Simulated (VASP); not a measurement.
Set up this calculation in VASP 6.6.1, as the native input.

| Item | Value |
| --- | --- |
| Task | single point |
| Functional | PBE |
| Potentials or basis | VASP PAW PBE potentials, release 64 (Si, O) |
| Cutoff | 520 eV |
| k mesh | 6 × 6 × 1 |
| Occupations | gaussian, width 0.03 eV |
| Spin | no spin polarisation |
| Dipole correction | yes |
| Further INCAR settings | ALGO = Normal; EDIFF = 1e-06; NBANDS = 44; NELMDL = -8 |

The structure of SiO2 lies in POSCAR:

```
SiO2
1.0
    4.2309470343      0.0000000000      0.0000000000
    0.0000000000      4.2309470343      0.0000000000
    0.0000000000      0.0000000000     18.0441391104
Si O
4 8
Direct
    0.0000000000      0.0000000000      0.3670262617
    0.5000000000      0.5000000000      0.3670225700
    0.0000000000      0.0000000000      0.6329774279
    0.5000000000      0.5000000000      0.6329737361
    0.7499877068      0.7499877068      0.3241146671
    0.2500122932      0.2500122932      0.3241146671
    0.7500194997      0.2499805003      0.4099446255
    0.2499805003      0.7500194997      0.4099446255
    0.7499805060      0.7499805060      0.5900553755
    0.2500194940      0.2500194940      0.5900553755
    0.7500122976      0.2499877024      0.6758853342
    0.2499877024      0.7500122976      0.6758853342
```

One way to write it, as run:

INCAR

```
PREC     = Accurate       # precision mode
ENCUT    = 520            # plane-wave cutoff, eV
EDIFF    = 1E-6           # SCF threshold, eV
ISMEAR   = 0              # smearing method
SIGMA    = 0.03           # smearing width, eV
LREAL    = F              # projectors in reciprocal space
LASPH    = T              # aspherical terms in the spheres
NELM     = 120            # most SCF steps
ALGO     = Normal         # electronic algorithm
ISIF     = 2              # what is computed and relaxed
LWAVE    = F              # write WAVECAR
LCHARG   = F              # write CHGCAR
LDIPOL   = T            
IDIPOL   = 3            
DIPOL    = 0.5 0.5 0.500
GGA      = PE             # functional
NBANDS   = 44             # bands
GGA_COMPAT= F            
NELMDL   = -8
```

KPOINTS

```
regular mesh
0
Gamma
  6 6 1
```

Potentials or basis: VASP PAW PBE potentials, release 64 (Si, O).

Command:

```console
$ cat potpaw_PBE.64/Si/POTCAR potpaw_PBE.64/O/POTCAR > POTCAR
$ mpirun -np 1 vasp_std > vasp.out
```

It gave:

```json
{
  "Largest force": "0.009 eV/Å",
  "Band gap on the k mesh": "4.16 eV"
}
```

Run time: 5.5 min on 1 thread of Intel Xeon 8481C, on a shared host, peak memory 0.41 GiB.
